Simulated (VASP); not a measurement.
# Al16Zn8O31 (a cell with a defect) in VASP: single point with PBEsol

Aim: the single point of Al16Zn8O31 (a cell with a defect) with PBEsol.

Program: VASP 6.6.1. These are calculated values, not measurements. Logs are shortened: lines on timing, memory, paths and dates and some standing lists are left out, and cuts for length are marked.

### Step 1. The cell of the first run

The cell holds a defect, 55 atoms: a = 8.091 Å, b = 8.091 Å, c = 8.091 Å, α = 90.00°, β = 90.00°, γ = 90.00°.

### Step 2. Single point, PBEsol

File INCAR:

```
ALGO = Normal
EDIFF = 1E-6
ENCUT = 520
GGA = PS
GGA_COMPAT = False
ISIF = 2
ISMEAR = -1
ISYM = 0
LASPH = True
LCHARG = True
LELF = True
LREAL = Auto
LVHAR = True
LWAVE = False
NBANDS = 198
NELECT = 328.0
NELM = 120
PREC = Accurate
SIGMA = 0.05
```

File KPOINTS:

```
Automatic mesh
0
Gamma
  1 1 1
  0.25 0.25 0.25
```

File POSCAR:

```
Al16Zn8O31
1.0
    8.0908070000      0.0000000000      0.0000000000
    0.0000000000      8.0908070000      0.0000000000
    0.0000000000      0.0000000000      8.0908070000
Zn Al O
8 16 31
Direct
    0.8665220000      0.3708880000      0.3786050000
    0.3706600000      0.8667410000      0.3786170000
    0.3706680000      0.3708850000      0.8826590000
    0.1253770000      0.1254930000      0.1219280000
    0.8783660000      0.8786590000      0.8708990000
    0.6584360000      0.6585710000      0.0914970000
    0.6279610000      0.1254400000      0.6246510000
    0.1253290000      0.6280720000      0.6246460000
    0.4991380000      0.9989900000      0.9969880000
    0.7497470000      0.2476670000      0.9998640000
    0.7526390000      0.9990870000      0.2504790000
    0.9988160000      0.4993270000      0.9969860000
    0.2474860000      0.7499310000      0.9998480000
    0.0011220000      0.0012820000      0.4989930000
    0.4980880000      0.4982450000      0.5296330000
    0.2504230000      0.2506070000      0.4992470000
    0.2198400000      0.4981870000      0.2515460000
    0.4979990000      0.2199710000      0.2515730000
    0.7498550000      0.7500200000      0.5021430000
    0.2506220000      0.0012610000      0.7485110000
    0.7526100000      0.4993460000      0.7507400000
    0.9989190000      0.7528130000      0.2504700000
    0.0010950000      0.2507870000      0.7485190000
    0.4991680000      0.7527720000      0.7507380000
    0.5133740000      0.9995580000      0.2362490000
    0.7293130000      0.2352700000      0.2368380000
    0.5126520000      0.2354940000      0.0202020000
    0.7353110000      0.0117300000      0.0143200000
    0.9994100000      0.5135360000      0.2362410000
    0.2350980000      0.7294950000      0.2368230000
    0.0115200000      0.7355280000      0.0142670000
    0.2353030000      0.5128520000      0.0202170000
    0.0160010000      0.0161500000      0.7336910000
    0.2387750000      0.2389370000      0.7327440000
    0.0168180000      0.2392570000      0.5106020000
    0.2390580000      0.0170140000      0.5106340000
    0.2735760000      0.2737640000      0.2589260000
    0.4906810000      0.2735260000      0.4762450000
    0.2733810000      0.4908540000      0.4762070000
    0.5134500000      0.5136010000      0.7501240000
    0.7352100000      0.7353720000      0.7379830000
    0.5127720000      0.7296800000      0.5142870000
    0.7294880000      0.5129580000      0.5143130000
    0.7640450000      0.7642360000      0.2664240000
    0.9876440000      0.9878260000      0.2628350000
    0.9860060000      0.7639740000      0.4853280000
    0.7638330000      0.9861540000      0.4852960000
    0.7639670000      0.2646340000      0.7637700000
    0.9875580000      0.4868470000      0.7619600000
    0.9859260000      0.2644130000      0.9858200000
    0.7637410000      0.4835780000      0.9856320000
    0.2644600000      0.7641480000      0.7637690000
    0.4866710000      0.9877390000      0.7619560000
    0.4834330000      0.7639060000      0.9856610000
    0.2642690000      0.9860760000      0.9857790000
```

Potentials or basis: VASP PAW PBE potentials, release 64 (Zn, Al, O).

Run with:

```bash
$ cat potpaw_PBE.64/Zn/POTCAR potpaw_PBE.64/Al/POTCAR potpaw_PBE.64/O/POTCAR > POTCAR
$ mpirun -np 1 vasp_std > vasp.out
```

OUTCAR:

```text
EDIFF = 1E-6
   ENCUT = 520
   GGA = PS
   ISIF = 2
   ISMEAR = -1
   ISYM = 0
   LASPH = True
   LREAL = Auto
   NELECT = 328.0
   NELM = 120
   PREC = Accurate

 ion  position               nearest neighbor table
   1  0.867  0.371  0.379-  26 1.94  35 1.94  43 1.94  29 1.95
   2  0.371  0.867  0.379-  30 1.94  36 1.94  42 1.94  25 1.95
   3  0.371  0.371  0.883-  34 1.94  32 1.94  27 1.94  40 1.95
   4  0.125  0.125  0.122-  55 1.94  50 1.94  45 1.94  37 2.03
   5  0.878  0.879  0.871-  33 1.93  41 1.96  28 1.96  31 1.96
   6  0.658  0.659  0.091-  44 1.86  51 1.86  54 1.86  22 3.13  11 3.13  12 3.14   9 3.14  21 3.14
                            24 3.14
   7  0.628  0.125  0.625-  48 1.94  47 1.94  53 1.94  38 2.03
   8  0.125  0.628  0.625-  52 1.94  46 1.94  49 1.94  39 2.03
   9  0.499  0.999  0.997-  55 1.91  53 1.91  54 1.91  28 1.92  27 1.93  25 1.94  18 2.73  24 2.82
                            20 2.84  10 2.86  13 2.86  11 2.90   6 3.14
  10  0.750  0.248  1.000-  51 1.92  28 1.92  48 1.92  50 1.92  26 1.93  27 1.93  11 2.86   9 2.86
                            12 2.86  21 2.87  23 2.88  18 2.89
  11  0.753  0.999  0.250-  47 1.90  45 1.91  44 1.91  28 1.92  26 1.92  25 1.94  18 2.73  22 2.82
                            14 2.84  10 2.86  19 2.86   9 2.90   6 3.13
  12  0.999  0.499  0.997-  50 1.91  49 1.91  51 1.91  31 1.92  32 1.93  29 1.94  17 2.73  21 2.82
                            23 2.84  13 2.86  10 2.86  22 2.90   6 3.14
[... 53 lines left out ...]
  54  0.483  0.764  0.986-   6 1.86  24 1.91   9 1.91  13 1.92
  55  0.264  0.986  0.986-   9 1.91  13 1.92  20 1.93   4 1.94

IMPORTANT INFORMATION: All symmetrisations will be switched off!
NOSYMM: (Re-)initialisation of all symmetry stuff for point group C_1.

----------------------------------------------------------------------------------------

                                     Primitive cell

  volume of cell :     529.6336

  direct lattice vectors                    reciprocal lattice vectors
     8.090807000  0.000000000  0.000000000     0.123597065  0.000000000  0.000000000
     0.000000000  8.090807000  0.000000000     0.000000000  0.123597065  0.000000000
     0.000000000  0.000000000  8.090807000     0.000000000  0.000000000  0.123597065

  length of vectors
     8.090807000  8.090807000  8.090807000     0.123597065  0.123597065  0.123597065

  position of ions in fractional coordinates (direct lattice)
     0.866522000  0.370888000  0.378605000
     0.370660000  0.866741000  0.378617000
     0.370668000  0.370885000  0.882659000
     0.125377000  0.125493000  0.121928000
     0.878366000  0.878659000  0.870899000
     0.658436000  0.658571000  0.091497000
[... 164 lines left out ...]
   ISIF   =      2    stress and relaxation
   ISYM   =      0    0-nonsym 1-usesym 2-fastsym
   POTIM  = 0.5000    time-step for ionic-motion
   TEBEG  =    0.0;   TEEND  =   0.0 temperature during run
   PSTRESS=    0.0 pullay stress
   NELECT =     328.0000    total number of electrons
   NUPDOWN=      -1.0000    fix difference up-down
   EMIN   =  10.00;   EMAX   =-10.00  energy-range for DOS
   EFERMI =   0.00;   METHOD = LEGACY
   ISMEAR =    -1;   SIGMA  =   0.05  broadening in eV -4-tet -1-fermi 0-gaus
   EFERMI_NEDOS =   21; number of points for ismear=-14 and -15
   IALGO  =     38    algorithm
   IMIX   =      4    mixing-type and parameters
     AMIX     =   0.40;   BMIX     =  1.00
     AMIX_MAG =   1.60;   BMIX_MAG =  1.00
  volume/ion in A,a.u.               =       9.63        64.98
  Fermi-wavevector in a.u.,A,eV,Ry     =   1.395429  2.636978 26.493548  1.947221
  Thomas-Fermi vector in A             =   2.518881
   LORBIT       =      0    0 simple, 1 ext, 2 COOP (PROOUT), +10 PAW based schemes
   GGA     = PS    functional components
   LHFCALC =     F    Hartree Fock is set to
   AEXX    =    0.0000 exact exchange contribution
   IVDW    =     0    specifies the selected vdW correction
   LEPSILON=     F    determine dielectric tensor
   LRPA    =     F    only Hartree local field effects (RPA)
 non-spin polarized calculation
  energy-cutoff  :      520.00
  volume of cell :      529.63
 maximum number of plane-waves:     14300
   NGX = 31   NGY = 31   NGZ = 31

 number of electron     328.0000103 magnetization

 Free energy of the ion-electron system (eV)
  ---------------------------------------------------
  ext. energy  EPLUGINS =         0.00000000
  ---------------------------------------------------
  free energy    TOTEN  =      -397.53574233 eV

  energy without entropy =     -397.53574233  energy(sigma->0) =     -397.53574233

 E-fermi :   5.2309     XC(G=0): -11.5158

 val. band max:        4.0231759284   @ k =   0.2500  -0.2500   0.2500
 cond. band min:       7.5495986519   @ k =   0.2500  -0.2500   0.2500
 fundamental gap:      3.5264227234
 Fermi energy:         5.2309026200

 k-point     1 :       0.2500    0.2500    0.2500
  band No.  band energies     occupation
      1     -14.7672      2.00000
      2     -14.4806      2.00000
      3     -14.4098      2.00000
      4     -14.3269      2.00000
      5     -13.9620      2.00000
      6     -13.9132      2.00000
[... 705 lines left out ...]
    175      11.8381      0.00000
    176      11.9253      0.00000
 [bands above 176 left out]

------------------------ aborting loop because EDIFF is reached ----------------------------------------

  FORCE on cell =-STRESS in cart. coord.  units (eV):
  Direction    XX          YY          ZZ          XY          YZ          ZX
  --------------------------------------------------------------------------------------
  -------------------------------------------------------------------------------------
  Total      -13.6641670    -13.6662184    -13.6904562     -3.7313436      3.9493745      3.9105517
  in kB      -41.3350264    -41.3412319    -41.4145528    -11.2875659     11.9471243     11.8296825
  external PRESSURE =     -41.3636037 kB  Pullay stress =       0.0000000 kB

 VOLUME and BASIS-vectors are now :
 -----------------------------------------------------------------------------
  energy-cutoff  :      520.00
  volume of cell :      529.63
      direct lattice vectors                 reciprocal lattice vectors
     8.090807000  0.000000000  0.000000000     0.123597065  0.000000000  0.000000000
     0.000000000  8.090807000  0.000000000     0.000000000  0.123597065  0.000000000
     0.000000000  0.000000000  8.090807000     0.000000000  0.000000000  0.123597065

 POSITION                                       TOTAL-FORCE (eV/Angst)
 -----------------------------------------------------------------------------------
      7.01086      3.00078      3.06322         0.011759      0.009469      0.009079
      2.99894      7.01263      3.06332         0.012434      0.008095      0.009200
      2.99900      3.00076      7.14142         0.013837      0.010909      0.011073
      1.01440      1.01534      0.98650        -0.001766      0.001050      0.013340
      7.10669      7.10906      7.04628         0.008548      0.002788      0.009940
      5.32728      5.32837      0.74028        -0.035123     -0.033983      0.032013
[... 47 lines left out ...]
      3.91136      6.18062      7.97479        -0.056939      0.053779     -0.027093
      2.13815      7.97815      7.97575         0.036026     -0.034839     -0.029651
 -----------------------------------------------------------------------------------
    total drift:                                0.023434      0.029272     -0.042897

  FREE ENERGIE OF THE ION-ELECTRON SYSTEM (eV)
  ---------------------------------------------------
  free  energy   TOTEN  =      -397.5357423256 eV

  energy  without entropy=     -397.5357423255  energy(sigma->0) =     -397.53574233
```

Wall time 25 min (1 thread of Oxide Virtual Turin-like, shared host); peak memory 0.63 GiB.

What came out:

```
Free energy   : -397.5357 eV
Largest force : 0.083 eV/Å
```

Forces in eV/Å, atoms in the order of the input:
```
Zn   0.012  0.009  0.009
Zn   0.012  0.008  0.009
Zn   0.014  0.011  0.011
Zn  -0.002  0.001  0.013
Zn   0.009  0.003  0.010
Zn  -0.035 -0.034  0.032
Zn  -0.026  0.001 -0.017
Zn  -0.002 -0.023 -0.016
Al   0.005  0.005  0.003
Al  -0.005  0.001  0.001
Al   0.000 -0.003 -0.006
Al   0.005  0.004  0.003
Al   0.001 -0.005  0.002
Al   0.007  0.009 -0.010
Al  -0.005 -0.003 -0.020
Al   0.005  0.006 -0.016
Al   0.028 -0.008  0.012
Al  -0.007  0.033  0.008
Al  -0.010 -0.010  0.002
Al   0.007  0.000 -0.004
Al  -0.004  0.005 -0.008
Al  -0.003 -0.001 -0.006
Al  -0.001  0.008 -0.005
Al   0.006 -0.003 -0.008
O    0.037  0.007 -0.048
O   -0.022 -0.016 -0.025
O    0.030 -0.038  0.022
O   -0.033  0.008  0.021
O    0.006  0.041 -0.049
O   -0.017 -0.020 -0.024
O    0.009 -0.036  0.025
O   -0.038  0.030  0.018
O    0.035  0.038 -0.054
O   -0.013 -0.011 -0.013
O    0.020 -0.043  0.030
O   -0.042  0.019  0.027
O    0.005  0.002  0.017
O   -0.011  0.024 -0.015
O    0.025 -0.011 -0.013
O    0.024  0.027 -0.015
O   -0.015 -0.013 -0.008
O    0.021 -0.038  0.027
O   -0.036  0.021  0.024
O    0.026  0.022  0.032
O   -0.024 -0.028  0.047
O   -0.030  0.045 -0.020
O    0.043 -0.029 -0.015
O    0.022  0.007  0.026
O   -0.015 -0.026  0.036
O   -0.036  0.038 -0.035
O    0.053 -0.055 -0.025
O    0.009  0.018  0.025
O   -0.022 -0.018  0.037
O   -0.057  0.054 -0.027
O    0.036 -0.035 -0.030
```

Caveat: the cell carries a net charge on a neutralising background, which shifts energy and pressure; the cell is charged against a uniform background, so pressure and absolute levels hang on convention; the PAW data sets were made with another functional, which shifts forces and pressure a little.
